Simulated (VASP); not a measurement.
**AlAs: single point with PBEsol**

The system is AlAs.

```
Al As
1.0
     0.00000    2.83040    2.75964
     2.83040    0.00000    2.75964
     2.83040    2.83040    0.00000
Al As
1 1
Direct
  0.00000 0.00000 0.00000
  0.75000 0.75000 0.75000
```

This cell differs from its parent crystal: strain +0.000 along x and y, -0.025 along z.

| Quantity | Value |
| --- | --- |
| Program | VASP 6.6.1 |
| Task | single point |
| Functional | PBEsol |
| Potentials or basis | VASP PAW PBE potentials, release 64 (Al, As) |
| Cutoff | 500 eV |
| k mesh | 8 × 8 × 8 |
| Occupations | gaussian, width 0.05 eV |
| Spin | no spin polarisation |

```
Pressure               : 2.8 GPa
Band gap on the k mesh : 1.11 eV, indirect (least direct gap 2.09 eV)
```

Stress tensor (GPa, compression positive):
```
2.41 0.00 0.00
0.00 2.41 0.00
0.00 0.00 3.64
```

Levels at points of the mesh, in eV from the valence-band top:
| k point | band 1 | band 2 | band 3 | band 4 | band 5 | band 6 | band 7 | band 8 |
| --- | --- | --- | --- | --- | --- | --- | --- | --- |
| (0.00, 0.00, 0.00) | -12.11 | -0.12 | -0.12 | 0.00 | 2.09 | 4.20 | 4.24 | 4.24 |
| (0.50, 0.00, 0.00) | -10.62 | -5.80 | -1.03 | -0.82 | 2.08 | 4.46 | 4.69 | 7.55 |
| (0.50, 0.50, 0.00) | -9.99 | -5.50 | -2.44 | -2.44 | 1.11 | 1.98 | 10.36 | 10.36 |
| (0.50, 0.00, 0.50) | -10.08 | -5.67 | -2.26 | -2.26 | 1.24 | 2.22 | 10.14 | 10.64 |

It took 16 s on 1 thread of AMD EPYC 9R45 96-Core Processor (Zen 5) (shared host), peak memory 0.15 GiB.

Caveat: the cell differs from its parent crystal (strain +0.000 along x and y, -0.025 along z); the PAW data sets were made with another functional, which shifts forces and pressure a little. A k mesh can miss the band edges.
